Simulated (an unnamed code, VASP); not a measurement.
**One calculation of BaTe, two programs**

The input INCAR:

```
PREC = Accurate
ENCUT = 520
EDIFF = 1E-6
ISMEAR = 0
SIGMA = 0.01
LREAL = False
LASPH = True
NELM = 150
ALGO = Normal
ISIF = 2
LWAVE = False
LCHARG = False
MAGMOM = 0 0 0 0 0 0
LORBIT = 11
LSORBIT = True
GGA_COMPAT = False
LORBMOM = True
GGA = PS
NBANDS = 28
```

The input KPOINTS:

```
Automatic mesh
0
Gamma
  6 6 6
```

File POSCAR:

```
BaTe
1.0
    0.0000000000      3.4887307924      3.4887307924
    3.4887307924      0.0000000000      3.4887307924
    3.4887307924      3.4887307924      0.0000000000
Ba Te
1 1
Direct
    0.0000000000      0.0000000000      0.0000000000
    0.5000000000      0.5000000000      0.5000000000
```

Input for the unnamed code:

```yaml
crystal:
  lattice:
    - [0.0, 3.48873079243, 3.48873079243]
    - [3.48873079243, 0.0, 3.48873079243]
    - [3.48873079243, 3.48873079243, 0.0]
  atoms:
    - { symbol: Ba, position: [0.0, 0.0, 0.0] }
    - { symbol: Te, position: [0.5, 0.5, 0.5] }
kpoints:
  mp_grid: { grid: [6, 6, 6] }
scf:
  occupations: { method: fixed }
  convergence: { dr2_threshold: 1.0e-10 }
hamiltonian:
  xc: pbesol
  pseudopotentials: { kind: all_electron, lapw: { basis_error: 0.0005 } }
magnetization:
  noncollinear: true
  spin_orbit: true
output:
  forces: true
  stress: true
  eigenstates:
    kpoints:
      - [0.0, 0.0, 0.0]
      - [0.0, -0.5, -0.5]
      - [-0.5, 0.0, -0.5]
      - [-0.5, -0.5, 0.0]
      - [-0.5, 0.0, 0.0]
      - [0.0, -0.5, 0.0]
      - [0.0, 0.0, -0.5]
      - [-0.5, -0.5, -0.5]
  eigenvalues: true
```

Alike in both runs: task single point; functional PBEsol; k mesh 6 × 6 × 6; non-collinear spin, spin-orbit coupling.

|  | VASP | unnamed code |
| --- | --- | --- |
| version | VASP 6.6.1 | unnamed code |
| potentials or method | VASP PAW PBE potentials, release 64 (Ba_sv, Te), cutoff 520 eV | all-electron LAPW |
| occupations | gaussian, width 0.01 eV | fixed |

```csv
,VASP,unnamed code,unnamed code less VASP
pressure (GPa),-0.1,-0.5,-0.37
```

VASP's potentials were made for PBE, not for PBEsol. The unnamed code ran all-electron here, and VASP with PAW potentials.

Cost of the runs:

- unnamed code: 59 s of wall time on 1 thread of an Arm Neoverse V1, started by `dft run input.yaml --threads 1 --pin off --max-ram 3072MiB --backend cpu --events-out ev --progress --plain --runs-dir out`.

Each time is that of a single run on a host shared with other jobs, which can slow it. A time includes anything else that the run computed. The unnamed code was a development build.
